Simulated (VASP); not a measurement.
# TiSi2 (Immm) in VASP: a series of runs, part 2 of 3

VASP 6.6.1. Earlier steps stand in the parts before.

**4. Single point, PBEsol (13.60 Å³/atom)**

This run uses another cell than the first one, of 13.60 Å³/atom.

File INCAR:

```
PREC = Accurate
ENCUT = 520
EDIFF = 1E-7
ISMEAR = -1
SIGMA = 0.05
LREAL = False
LASPH = True
NELM = 80
ALGO = Normal
ISIF = 2
LWAVE = False
LCHARG = False
GGA = PS
NBANDS = 17
```

File KPOINTS:

```
Automatic mesh
0
Gamma
  12 12 12
```

File POSCAR:

```
TiSi2
1.0
   -1.4529658841      1.6889902715      4.1551559811
    1.4529658841     -1.6889902715      4.1551559811
    1.4529658841      1.6889902715     -4.1551559811
Ti Si
1 2
Direct
    0.0000000000      0.0000000000      0.0000000000
    0.6700780000      0.6700780000      0.0000000000
    0.3299220000      0.3299220000      0.0000000000
```

Potentials or basis: VASP PAW PBE potentials, release 64 (Ti_sv, Si).

Run with:

```bash
$ cat potpaw_PBE.64/Ti_sv/POTCAR potpaw_PBE.64/Si/POTCAR > POTCAR
$ mpirun -np 1 vasp_std > vasp.out
```

OUTCAR:

```text
PREC = Accurate
   ENCUT = 520
   EDIFF = 1E-7
   ISMEAR = -1
   LREAL = False
   LASPH = True
   NELM = 80
   ISIF = 2
   GGA = PS

 ion  position               nearest neighbor table
   1  0.000  0.000  0.000-   2 2.64   2 2.64   2 2.64   3 2.64   2 2.64   3 2.64   3 2.64   3 2.64
                             2 2.74   3 2.74
   2  0.670  0.670  0.000-   3 2.59   3 2.59   3 2.59   3 2.59   1 2.64   1 2.64   1 2.64   1 2.64
                             1 2.74   3 2.83
   3  0.330  0.330  0.000-   2 2.59   2 2.59   2 2.59   2 2.59   1 2.64   1 2.64   1 2.64   1 2.64
                             1 2.74   2 2.83

  LATTYP: Found a body centered orthorhombic cell.
 ALAT       =     2.9059317682
 B/A-ratio  =     1.1624431723
 C/A-ratio  =     2.8597753234

  Lattice vectors:

 A1 = (  -1.4529658841,   1.6889902715,   4.1551559811)
 A2 = (   1.4529658841,  -1.6889902715,   4.1551559811)
 A3 = (   1.4529658841,   1.6889902715,  -4.1551559811)

Analysis of symmetry for initial positions (statically):
=====================================================================
 Subroutine PRICEL returns:
 Original cell was already a primitive cell.

[... 173 lines left out ...]
 cond. band min:      10.4185296681   @ k =  -0.2500  -0.4167   0.0833
 fundamental gap:      0.0087500811
 Fermi energy:        10.4143536869

 k-point     1 :       0.0000    0.0000    0.0000
  band No.  band energies     occupation
      1     -45.4775      2.00000
      2     -21.9270      2.00000
      3     -21.8985      2.00000
      4     -21.6245      2.00000
      5      -2.4063      2.00000
      6       5.5098      2.00000
[... 457 lines left out ...]
      4     -21.7174      2.00000
      5      -0.1405      2.00000
      6       3.1850      2.00000
[... 9 lines left out ...]
     16      15.9406      0.00000
     17      18.5004      0.00000

 [... further k-points ...]

------------------------ aborting loop because EDIFF is reached ----------------------------------------

  FORCE on cell =-STRESS in cart. coord.  units (eV):
  Direction    XX          YY          ZZ          XY          YZ          ZX
  --------------------------------------------------------------------------------------
  -------------------------------------------------------------------------------------
  Total        0.6882130      0.6556189      0.5177588     -0.0000000      0.0000000      0.0000000
  in kB       27.0335802     25.7532550     20.3379959     -0.0000000      0.0000000      0.0000000
  external PRESSURE =      24.3749437 kB  Pullay stress =       0.0000000 kB

 VOLUME and BASIS-vectors are now :
 -----------------------------------------------------------------------------
  energy-cutoff  :      520.00
  volume of cell :       40.79
      direct lattice vectors                 reciprocal lattice vectors
    -1.452965884  1.688990272  4.155155981     0.000000000  0.296034861  0.120332426
     1.452965884 -1.688990272  4.155155981     0.344123703  0.000000000  0.120332426
     1.452965884  1.688990272 -4.155155981     0.344123703  0.296034861  0.000000000

 POSITION                                       TOTAL-FORCE (eV/Angst)
 -----------------------------------------------------------------------------------
      0.00000      0.00000      0.00000        -0.000000      0.000000     -0.000000
      0.00000      0.00000      5.56856        -0.000000      0.000000     -0.040327
      0.00000      0.00000      2.74175         0.000000     -0.000000      0.040327
 -----------------------------------------------------------------------------------
    total drift:                               -0.000000      0.000000     -0.000000

  FREE ENERGIE OF THE ION-ELECTRON SYSTEM (eV)
  ---------------------------------------------------
  free  energy   TOTEN  =       -21.3404891569 eV

  energy  without entropy=      -21.3298742073  energy(sigma->0) =      -21.33518168
```

OSZICAR:

```text
N       E                     dE             d eps       ncg     rms          rms(c)
DAV:   1     0.131166870044E+03    0.13117E+03   -0.96111E+03  9528   0.122E+03
DAV:   2    -0.141702401977E+02   -0.14534E+03   -0.14148E+03  9723   0.318E+02
DAV:   3    -0.228831970279E+02   -0.87130E+01   -0.85219E+01 14226   0.718E+01
DAV:   4    -0.231344348471E+02   -0.25124E+00   -0.25043E+00 11825   0.111E+01
DAV:   5    -0.231425686654E+02   -0.81338E-02   -0.81321E-02 14727   0.186E+00    0.134E+01
DAV:   6    -0.217132112630E+02    0.14294E+01   -0.14533E+01 12275   0.341E+01    0.508E+00
DAV:   7    -0.213890583525E+02    0.32415E+00   -0.27920E+00 12081   0.142E+01    0.379E+00
DAV:   8    -0.213508865828E+02    0.38172E-01   -0.42877E-01 11449   0.599E+00    0.101E+00
DAV:   9    -0.213417116367E+02    0.91749E-02   -0.12124E-01 11310   0.347E+00    0.460E-01
DAV:  10    -0.213405023800E+02    0.12093E-02   -0.65147E-03 12162   0.674E-01    0.158E-01
DAV:  11    -0.213405655222E+02   -0.63142E-04   -0.25851E-03 12975   0.419E-01    0.121E-01
DAV:  12    -0.213404910157E+02    0.74507E-04   -0.49715E-04 11617   0.222E-01    0.143E-02
DAV:  13    -0.213404897044E+02    0.13113E-05   -0.10153E-05 11273   0.305E-02    0.150E-02
DAV:  14    -0.213404891113E+02    0.59310E-06   -0.31775E-06 11449   0.167E-02    0.149E-03
DAV:  15    -0.213404891569E+02   -0.45669E-07   -0.12785E-07  7829   0.267E-03
   1 F= -.21340489E+02 E0= -.21335182E+02  d E =-.106149E-01
```

stdout:

```text
POSCAR found type information on POSCAR TiSi
 POSCAR found :  2 types and       3 ions
 scaLAPACK will be used
 -----------------------------------------------------------------------------
|                                                                             |
|                                                                             |
|     You enforced a specific xc type in the INCAR file but a different       |
|     I HOPE YOU KNOW WHAT YOU ARE DOING!                                     |
|                                                                             |
 -----------------------------------------------------------------------------

 LDA part: xc-table for (Slater+PW92), standard interpolation
 POSCAR, INCAR and KPOINTS ok, starting setup
 FFT: planning ... GRIDC
 FFT: planning ... GRID_SOFT
 FFT: planning ... GRID
 WAVECAR not read
 entering main loop
```

It took 3.7 min on 1 thread of AMD EPYC 9R45 (Zen 5), shared host; peak memory 0.31 GiB.

What came out:

```yaml
Free_energy: -21.3405 eV
Pressure: 2.4 GPa
Largest_force: 0.040 eV/Å
Band_gap_on_the_k_mesh: zero (bands 10 and 11 overlap by 2.44 eV)
```

Forces in eV/Å, atoms in the order of the input:
```
Ti   0.000  0.000  0.000
Si   0.000  0.000 -0.040
Si   0.000  0.000  0.040
```

Levels at points of the mesh, in eV from the Fermi level:
| k point | band 6 | band 7 | band 8 | band 9 | band 10 | band 11 | band 12 | band 13 | band 14 | band 15 |
| --- | --- | --- | --- | --- | --- | --- | --- | --- | --- | --- |
| (0.00, 0.00, 0.00) | -4.90 | -4.08 | -2.21 | -0.68 | 0.81 | 2.12 | 2.53 | 3.29 | 3.99 | 4.29 |
| (0.50, 0.00, 0.00) | -9.30 | -4.41 | -3.81 | -0.72 | 1.00 | 2.13 | 2.72 | 3.74 | 4.16 | 5.72 |
| (0.00, 0.50, 0.00) | -8.29 | -3.65 | -3.45 | -0.98 | -0.48 | 0.99 | 2.89 | 3.58 | 4.20 | 4.55 |
| (0.50, 0.50, 0.00) | -5.48 | -5.19 | -4.60 | -2.98 | -1.38 | -0.62 | 2.93 | 3.08 | 3.26 | 3.73 |
| (0.50, 0.50, 0.50) | -8.99 | -1.36 | -1.29 | -0.40 | 0.47 | 2.07 | 2.59 | 2.61 | 3.89 | 4.08 |

Caveat: the PAW data sets were made with another functional, which shifts forces and pressure a little.

**5. Single point, PBEsol (13.88 Å³/atom)**

This run uses another cell than the first one, of 13.88 Å³/atom.

File INCAR:

```
PREC = Accurate
ENCUT = 520
EDIFF = 1E-6
ISMEAR = -1
SIGMA = 0.05
LREAL = F
LASPH = T
NELM = 100
ALGO = Normal
ISIF = 2
LWAVE = F
LCHARG = T
GGA = PS
LELF = T
LVHAR = T
NBANDS = 17
```

KPOINTS is that of step 4.

File POSCAR:

```
TiSi2
1.0
   -1.4629866552      1.7006388484      4.1838131348
    1.4629866552     -1.7006388484      4.1838131348
    1.4629866552      1.7006388484     -4.1838131348
Ti Si
1 2
Direct
    0.0000000000      0.0000000000      0.0000000000
    0.6700780000      0.6700780000      0.0000000000
    0.3299220000      0.3299220000      0.0000000000
```

Potentials or basis: VASP PAW PBE potentials, release 64 (Ti_sv, Si).

Run with:

```bash
$ cat potpaw_PBE.64/Ti_sv/POTCAR potpaw_PBE.64/Si/POTCAR > POTCAR
$ mpirun -np 1 vasp_std > vasp.out
```

OUTCAR:

```text
PREC = Accurate
   ENCUT = 520
   EDIFF = 1E-6
   ISMEAR = -1
   LREAL = F
   LASPH = T
   NELM = 100
   ISIF = 2
   GGA = PS

 ion  position               nearest neighbor table
   1  0.000  0.000  0.000-   2 2.66   2 2.66   3 2.66   3 2.66   2 2.66   2 2.66   3 2.66   3 2.66
                             2 2.76   3 2.76
   2  0.670  0.670  0.000-   3 2.61   3 2.61   3 2.61   3 2.61   1 2.66   1 2.66   1 2.66   1 2.66
                             1 2.76   3 2.85
   3  0.330  0.330  0.000-   2 2.61   2 2.61   2 2.61   2 2.61   1 2.66   1 2.66   1 2.66   1 2.66
                             1 2.76   2 2.85

  LATTYP: Found a body centered orthorhombic cell.
 ALAT       =     2.9259733104
 B/A-ratio  =     1.1624431722
 C/A-ratio  =     2.8597753233

  Lattice vectors:

 A1 = (  -1.4629866552,   1.7006388484,   4.1838131348)
 A2 = (   1.4629866552,  -1.7006388484,   4.1838131348)
 A3 = (   1.4629866552,   1.7006388484,  -4.1838131348)

Analysis of symmetry for initial positions (statically):
=====================================================================
 Subroutine PRICEL returns:
 Original cell was already a primitive cell.

[... 172 lines left out ...]
 val. band max:       10.1564257034   @ k =   0.5000   0.5000   0.3333
 cond. band min:      10.1662088620   @ k =  -0.2500  -0.4167   0.0833
 fundamental gap:      0.0097831587
 Fermi energy:        10.1596685930

 k-point     1 :       0.0000    0.0000    0.0000
  band No.  band energies     occupation
      1     -45.7987      2.00000
      2     -22.2401      2.00000
      3     -22.2148      2.00000
      4     -21.9514      2.00000
      5      -2.5224      2.00000
      6       5.3385      2.00000
[... 457 lines left out ...]
      4     -22.0380      2.00000
      5      -0.2922      2.00000
      6       2.9862      2.00000
[... 9 lines left out ...]
     16      15.5344      0.00000
     17      18.0940      0.00000

 [... further k-points ...]

------------------------ aborting loop because EDIFF is reached ----------------------------------------

  FORCE on cell =-STRESS in cart. coord.  units (eV):
  Direction    XX          YY          ZZ          XY          YZ          ZX
  --------------------------------------------------------------------------------------
  -------------------------------------------------------------------------------------
  Total       -0.0562974     -0.1745446     -0.3150027     -0.0000000      0.0000000      0.0000000
  in kB       -2.1662789     -6.7163333    -12.1210464     -0.0000000      0.0000000      0.0000000
  external PRESSURE =      -7.0012196 kB  Pullay stress =       0.0000000 kB

 VOLUME and BASIS-vectors are now :
 -----------------------------------------------------------------------------
  energy-cutoff  :      520.00
  volume of cell :       41.64
      direct lattice vectors                 reciprocal lattice vectors
    -1.462986655  1.700638848  4.183813135     0.000000000  0.294007161  0.119508206
     1.462986655 -1.700638848  4.183813135     0.341766617  0.000000000  0.119508206
     1.462986655  1.700638848 -4.183813135     0.341766617  0.294007161  0.000000000

 POSITION                                       TOTAL-FORCE (eV/Angst)
 -----------------------------------------------------------------------------------
      0.00000      0.00000      0.00000         0.000000     -0.000000     -0.000000
      0.00000      0.00000      5.60696         0.000000      0.000000     -0.053722
      0.00000      0.00000      2.76066        -0.000000     -0.000000      0.053722
 -----------------------------------------------------------------------------------
    total drift:                               -0.000000      0.000000     -0.000000

  FREE ENERGIE OF THE ION-ELECTRON SYSTEM (eV)
  ---------------------------------------------------
  free  energy   TOTEN  =       -21.3450718356 eV

  energy  without entropy=      -21.3341751876  energy(sigma->0) =      -21.33962351
```

OSZICAR:

```text
N       E                     dE             d eps       ncg     rms          rms(c)
DAV:   1     0.131743207659E+03    0.13174E+03   -0.95507E+03  9520   0.121E+03
DAV:   2    -0.140336521898E+02   -0.14578E+03   -0.14192E+03  9697   0.318E+02
DAV:   3    -0.229301794287E+02   -0.88965E+01   -0.87037E+01 14512   0.723E+01
DAV:   4    -0.231872522616E+02   -0.25707E+00   -0.25632E+00 11869   0.112E+01
DAV:   5    -0.231950332932E+02   -0.77810E-02   -0.77791E-02 14718   0.184E+00    0.131E+01
DAV:   6    -0.217478591915E+02    0.14472E+01   -0.15261E+01 12293   0.344E+01    0.509E+00
DAV:   7    -0.213966389100E+02    0.35122E+00   -0.30626E+00 12102   0.146E+01    0.366E+00
DAV:   8    -0.213573512064E+02    0.39288E-01   -0.46929E-01 11353   0.618E+00    0.107E+00
DAV:   9    -0.213465358331E+02    0.10815E-01   -0.13924E-01 11253   0.364E+00    0.460E-01
DAV:  10    -0.213451103417E+02    0.14255E-02   -0.72766E-03 12064   0.699E-01    0.158E-01
DAV:  11    -0.213451645719E+02   -0.54230E-04   -0.30214E-03 13001   0.448E-01    0.127E-01
DAV:  12    -0.213450736704E+02    0.90902E-04   -0.58652E-04 11575   0.238E-01    0.150E-02
DAV:  13    -0.213450724997E+02    0.11706E-05   -0.11655E-05 11158   0.315E-02    0.152E-02
DAV:  14    -0.213450718356E+02    0.66407E-06   -0.33903E-06 11049   0.170E-02
   1 F= -.21345072E+02 E0= -.21339624E+02  d E =-.108966E-01
```

stdout:

```text
POSCAR found type information on POSCAR TiSi
 POSCAR found :  2 types and       3 ions
 scaLAPACK will be used
 -----------------------------------------------------------------------------
|                                                                             |
|                                                                             |
|     You enforced a specific xc type in the INCAR file but a different       |
|     I HOPE YOU KNOW WHAT YOU ARE DOING!                                     |
|                                                                             |
 -----------------------------------------------------------------------------

 LDA part: xc-table for (Slater+PW92), standard interpolation
 POSCAR, INCAR and KPOINTS ok, starting setup
 FFT: planning ... GRIDC
 FFT: planning ... GRID_SOFT
 FFT: planning ... GRID
 WAVECAR not read
 entering main loop
```

It took 3.4 min on 1 thread of AMD EPYC 9R45 (Zen 5), shared host; peak memory 0.31 GiB.

What came out:

```
Free energy            : -21.3451 eV
Pressure               : -0.7 GPa
Largest force          : 0.054 eV/Å
Band gap on the k mesh : zero (bands 10 and 11 overlap by 2.39 eV)
```

Forces on the atoms (eV/Å):
```
Ti   0.000  0.000  0.000
Si   0.000  0.000 -0.054
Si   0.000  0.000  0.054
```

Caveat: the PAW data sets were made with another functional, which shifts forces and pressure a little.

(Continued in part 3 of 3.)

The gap in the log of VASP goes by the Fermi energy; the results here count the filled bands.